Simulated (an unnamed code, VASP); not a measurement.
## BeS: VASP beside the unnamed code

```
CELL_PARAMETERS angstrom
0.08985 2.42679 2.42679
2.42679 0.08985 2.42679
2.42679 2.42679 0.08985
ATOMIC_POSITIONS crystal
Be 0.00212 0.00212 0.00212
S 0.24788 0.24788 0.24788
```

Change from the starting cell: epitaxial_111 strain -4.0%.

Alike in both runs: task single point; functional HSE06; k mesh 6 × 6 × 6; no spin polarisation.

|  | VASP | unnamed code |
| --- | --- | --- |
| version | VASP 6.6.1 | unnamed code |
| potentials or method | VASP PAW PBE potentials, release 64 (Be, S) | plane waves, PAW |
| plane-wave cutoff (eV) | 520 | 420 |
| occupations | gaussian, width 0.01 eV | fixed |
| valence electrons in the cell | 8 | 8 |

The unnamed code gave:

| Quantity | Value |
| --- | --- |
| gap on the k mesh at the Fermi level (eV) | 3.69 |
| pressure (GPa) | 6.4 |
| traceless stress, the component that is largest in VASP (GPa) | -3.68 |

Problem. Which values does VASP return?

Solution. gap on the k mesh at the Fermi level (eV): 3.68; pressure (GPa): 6.2; traceless stress, the component that is largest in VASP (GPa): -3.67.

The unnamed code's warnings: stress exchange threshold loose, stress scf threshold loose.

Run times:

- unnamed code: 13 s of wall time on 1 NVIDIA H100 GPU, with 2 threads of an AMD EPYC 7R13 (Zen 3).

Each time is that of a single run on a shared host, so it is rough. A run may also have computed things that aren't shown. The unnamed code was a development build. These times show the scale of the cost.
